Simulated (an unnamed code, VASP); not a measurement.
**One calculation of ZrB2, two programs**

```
Zr B
1.0
     3.17133    0.00000    0.00000
    -1.58567    2.74645    0.00000
     0.00000    0.00000    3.54198
Zr B
1 2
Direct
  0.00000 0.00000 0.00000
  0.33333 0.66667 0.50000
  0.66667 0.33333 0.50000
```

Alike in both runs: task relaxation of cell and atoms; functional PBE; dispersion D3(BJ); k mesh 18 × 18 × 12; occupations gaussian, width 0.1 eV; no spin polarisation.

|  | VASP | unnamed code |
| --- | --- | --- |
| version | VASP 6.6.1 | unnamed code |
| potentials or method | VASP PAW PBE potentials, release 64 (Zr_sv, B) | scalar-relativistic, plane waves, PAW |
| plane-wave cutoff (eV) | 600 | 420 |
| valence electrons in the cell | 18 | 18 |

|  | VASP | unnamed code | unnamed code less VASP |
| --- | --- | --- | --- |
| gap on the k mesh at the Fermi level, each at its own relaxed structure (eV) | none | none | - |
| relaxed volume (Å³/atom) | 10.02 | 10.02 | -0.004 |
| relaxed length of the cell vector where the two differ most in proportion (Å) | 3.511 | 3.510 | -0.0007 |

A gap of «none» marks a metal or a gap that the smearing closes.

Cost of the runs:

|  | VASP | unnamed code |
| --- | --- | --- |
| wall time | not given | 31 s |
| run on | 1 core | 1 thread |
| processor | virtual AMD Turin | Arm Neoverse V2 |
| launch command | `mpirun -np 1 vasp_std > vasp.out` | `dft run input.yaml --threads 1 --pin off --max-ram 2560MiB --backend cpu --events-out ev --progress --plain --runs-dir out` |

Each run was timed once on a shared host, so it is rough. The unnamed code's time covers its whole relaxation, of 6 steps. The unnamed code was a development build.
